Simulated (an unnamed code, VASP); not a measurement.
# Two plane-wave programs on MgS

```
Mg S
1.0
     0.11273    2.84764    2.84764
     2.84764    0.11273    2.84764
     2.84764    2.84764    0.11273
Mg S
1 1
Direct
  0.00377 0.00377 0.00377
  0.24623 0.24623 0.24623
```

Change from the starting cell: epitaxial_111 strain -3.4%.

Alike in both runs: task single point; functional HSE06; k mesh 6 × 6 × 6; no spin polarisation.

```csv
,VASP,unnamed code
version,VASP 6.6.1,unnamed code
potentials or method,"VASP PAW PBE potentials, release 64 (Mg, S)","plane waves, PAW"
plane-wave cutoff (eV),520,420
occupations,"gaussian, width 0.01 eV",fixed
valence electrons in the cell,8,16
```

VASP gave:

* gap on the k mesh at the Fermi level (eV): 4.52
* pressure (GPa): 2.5
* traceless stress, the component that is largest in VASP (GPa): -1.35

**Question.** What did the unnamed code give for the same quantities?

**Answer.** gap on the k mesh at the Fermi level (eV): 4.54; pressure (GPa): 2.7; traceless stress, the component that is largest in VASP (GPa): -1.35.

VASP's potentials hold 8 valence electrons a cell and the unnamed code's 16, so a difference there can come from the potentials and not from the codes. The unnamed code's warnings: stress exchange threshold loose, stress scf threshold loose.
